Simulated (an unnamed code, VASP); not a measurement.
## W4C3: VASP beside the unnamed code

Contents of POSCAR:

```
W4C3
1.0
    1.4528808022      2.5164633669      0.0000000000
   -2.9057616045      0.0000000000      0.0000000000
    0.0000000000      0.0000000000     29.4472668915
W C
4 3
Direct
    0.0000000000      0.0000000000      0.2037540537
    0.0000000000      0.0000000000      0.2984864174
    0.0000000000      0.0000000000      0.3947666283
    0.0000000000      0.0000000000      0.4905146535
    0.6666666667      0.3333333333      0.2498502591
    0.6666666667      0.3333333333      0.3469459441
    0.6666666667      0.3333333333      0.4437671335
```

File INCAR.step1:

```
SYSTEM = W4C3
ALGO     = Normal         ! electronic algorithm
DIPOL    = 0.5 0.5 0.347
EDIFF    = 1E-5           ! SCF threshold, eV
ENCUT    = 580            ! plane-wave cutoff, eV
GGA      = PE             ! functional
GGA_COMPAT= .False.      
IDIPOL   = 3            
ISMEAR   = 1              ! smearing method
LASPH    = .True.         ! aspherical terms in the spheres
LCHARG   = .False.        ! write CHGCAR
LDIPOL   = .True.       
LREAL    = .False.        ! projectors in reciprocal space
LWAVE    = .True.         ! write WAVECAR
NBANDS   = 43             ! bands
NELM     = 120            ! most SCF steps
NELMDL   = -8           
PREC     = Accurate       ! precision mode
SIGMA    = 0.1            ! smearing width, eV
```

File INCAR.step2:

```
SYSTEM = W4C3
ALGO     = Normal         ! electronic algorithm
BPARAM   = 11.95        
CPARAM   = 0.0093       
DIPOL    = 0.5 0.5 0.347
EDIFF    = 1E-6           ! SCF threshold, eV
ENCUT    = 580            ! plane-wave cutoff, eV
GGA_COMPAT= .False.      
IDIPOL   = 3            
ISIF     = 2              ! what is computed and relaxed
ISMEAR   = 1              ! smearing method
ISTART   = 1            
IVDW_NL  = 2            
LASPH    = .True.         ! aspherical terms in the spheres
LCHARG   = .False.        ! write CHGCAR
LDIPOL   = .True.       
LMIXTAU  = .True.       
LREAL    = .False.        ! projectors in reciprocal space
LUSE_VDW = .True.       
LWAVE    = .False.        ! write WAVECAR
METAGGA  = R2SCAN         ! meta-GGA
NBANDS   = 43             ! bands
NELM     = 120            ! most SCF steps
PREC     = Accurate       ! precision mode
SIGMA    = 0.1            ! smearing width, eV
```

Contents of KPOINTS:

```
k-points
0
Gamma
  15 15 1
  0 0 0
```

Input for the unnamed code:

```yaml
crystal:
  lattice:
    - [1.4528808022, 2.5164633669, 0.0]
    - [-2.9057616045, 0.0, 0.0]
    - [0.0, 0.0, 29.4472668915]
  atoms:
    - { symbol: W, position: [0.0, 0.0, 0.2037540537] }
    - { symbol: C, position: [0.6666666667, 0.3333333333, 0.2498502591] }
    - { symbol: W, position: [0.0, 0.0, 0.2984864174] }
    - { symbol: C, position: [0.6666666667, 0.3333333333, 0.3469459441] }
    - { symbol: W, position: [0.0, 0.0, 0.3947666283] }
    - { symbol: C, position: [0.6666666667, 0.3333333333, 0.4437671335] }
    - { symbol: W, position: [0.0, 0.0, 0.4905146535] }
basis:
  ecutwfc: 500
kpoints:
  mp_grid: { grid: [15, 15, 1] }
hamiltonian:
  xc: r2scan
  dispersion: rvv10
  pseudopotentials: { kind: paw, paw: { folder: soft_1 } }
scf:
  occupations: { method: methfessel_paxton, width: 0.1 }
  n_extra_bands: 8
  max_iter: 160
output:
  forces: true
  eigenvalues: true
  write_density: true
  write_potential: true
  elf: true
  volumetric_format: npy
efield:
  axis: 3
  dipole_correction: true
```

Alike in both runs: task single point; functional r2SCAN; dispersion rVV10; k mesh 15 × 15 × 1; occupations methfessel-paxton of order 1, width 0.1 eV; no spin polarisation.

```csv
,VASP,unnamed code
version,VASP 6.6.1,unnamed code
potentials or method,"VASP PAW PBE potentials, release 64 (W_sv, C), cutoff 580 eV","scalar-relativistic, plane waves, PAW"
valence electrons in the cell,68,68
```

|  | VASP | unnamed code | unnamed code less VASP |
| --- | --- | --- | --- |
| gap on the k mesh at the Fermi level (eV) | none | none | - |
| rms of the force components (eV/Å) | 0.155 | 0.166 | +0.0110 |

VASP's potentials were made for PBE, not for r2SCAN. A gap of «none» marks a metal or a gap that the smearing closes. The unnamed code's warnings: xc potential rough in thin density.

Neither program's run includes spin-orbit coupling.

Run times:

|  | VASP | unnamed code |
| --- | --- | --- |
| wall time | not given | 26 s |
| run on | 1 core | 4 threads |
| processor | Intel Xeon Platinum 8488C (Sapphire Rapids) | Arm Neoverse V1 |
| launch command | `mpirun -np 1 vasp_std > vasp.out` | `dft run input.yaml --threads 4 --pin off --max-ram 10240MiB --backend cpu --events-out ev --progress --plain --runs-dir out` |

Each time is that of a single run on a shared host, so it is rough. A run may also have computed things that aren't shown. The unnamed code was a development build.
